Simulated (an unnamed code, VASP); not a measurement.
One calculation of ZnS, two programs

The input POSCAR:

```
ZnS
1.0
    3.8067217473      0.0000000000      0.0000000000
   -1.9033608736      3.2967177383      0.0000000000
    0.0000000000      0.0000000000     12.4914703042
Zn S
4 4
Direct
    0.3113586170      0.6505800579      0.0026940355
    0.3553080496      0.6827532755      0.5026940355
    0.6666666667      0.3333333333      0.2526940355
    0.6666666667      0.3333333333      0.7526940355
    0.3324026898      0.6659853883      0.1898059645
    0.3342639768      0.6673479450      0.6898059645
    0.6864058027      0.3477833838      0.4398059645
    0.6469275307      0.3188832829      0.9398059645
```

File INCAR.step1:

```
SYSTEM = ZnS
PREC = Accurate ; ENCUT = 520
ISMEAR = 0 ; SIGMA = 0.05
LREAL = .FALSE. ; LASPH = .TRUE.
NELM = 100 ; NBANDS = 46
GGA = PE ; ALGO = Normal
EDIFF = 1E-4 ; LWAVE = .TRUE.
LCHARG = .FALSE.
```

Contents of INCAR.step2:

```
SYSTEM = ZnS
PREC = Accurate ; ENCUT = 520
EDIFF = 1E-6 ; ISMEAR = 0
SIGMA = 0.05 ; LREAL = .FALSE.
LASPH = .TRUE. ; NELM = 100
ALGO = Normal ; ISIF = 2
LWAVE = .FALSE. ; LCHARG = .FALSE.
METAGGA = R2SCAN ; LMIXTAU = .TRUE.
NBANDS = 46 ; ISTART = 1
```

Contents of KPOINTS:

```
Automatic mesh
0
G
  6 6 2
  0 0 0
```

Input for the unnamed code:

```yaml
crystal:
  lattice:
    - [3.8067217473, 0.0, 0.0]
    - [-1.9033608736, 3.2967177383, 0.0]
    - [0.0, 0.0, 12.4914703042]
  atoms:
    - { symbol: Zn, position: [0.311358617, 0.6505800579, 0.0026940355] }
    - { symbol: Zn, position: [0.3553080496, 0.6827532755, 0.5026940355] }
    - { symbol: Zn, position: [0.6666666667, 0.3333333333, 0.2526940355] }
    - { symbol: Zn, position: [0.6666666667, 0.3333333333, 0.7526940355] }
    - { symbol: S, position: [0.3324026898, 0.6659853883, 0.1898059645] }
    - { symbol: S, position: [0.3342639768, 0.667347945, 0.6898059645] }
    - { symbol: S, position: [0.6864058027, 0.3477833838, 0.4398059645] }
    - { symbol: S, position: [0.6469275307, 0.3188832829, 0.9398059645] }
basis:
  ecutwfc: 500
kpoints:
  mp_grid: { grid: [6, 6, 2] }
hamiltonian:
  xc: r2scan
scf:
  occupations: { method: gaussian, width: 0.05 }
output:
  forces: true
  stress: true
  eigenvalues: true
```

Change from the starting cell: mode 4 (57.7 1/cm) frozen in, largest displacement +0.075 Å.

Alike in both runs: task single point; functional r2SCAN; k mesh 6 × 6 × 2; occupations gaussian, width 0.05 eV; no spin polarisation.

|  | VASP | unnamed code |
| --- | --- | --- |
| version | VASP 6.6.1 | unnamed code |
| potentials or method | VASP PAW PBE potentials, release 64 (Zn, S) | scalar-relativistic, plane waves, PAW |
| plane-wave cutoff (eV) | 520 | 500 |
| valence electrons in the cell | 72 | 72 |

```csv
,VASP,unnamed code,unnamed code less VASP
gap on the k mesh at the Fermi level (eV),2.78,2.77,-0.009
least direct gap on the mesh (eV),2.78,2.77,-0.009
pressure (GPa),0.0,0.0,-0.05
rms of the force components (eV/Å),0.021,0.019,-0.0024
```

VASP's potentials were made for PBE, not for r2SCAN. Atom by atom the forces differ by 0.005 eV/Å (rms over components). With one functional, cell and mesh, what is left measures potentials, basis and numerics.

Run times:

- unnamed code: 31 s of wall time on 2 threads of an Arm Neoverse V2, started by `dft run input.yaml --threads 2 --pin off --max-ram 5120MiB --backend cpu --events-out ev --progress --plain --runs-dir out`.

Each time is that of a single run on a shared host, so it is rough. A run may also have computed things that aren't shown. The unnamed code was a development build.
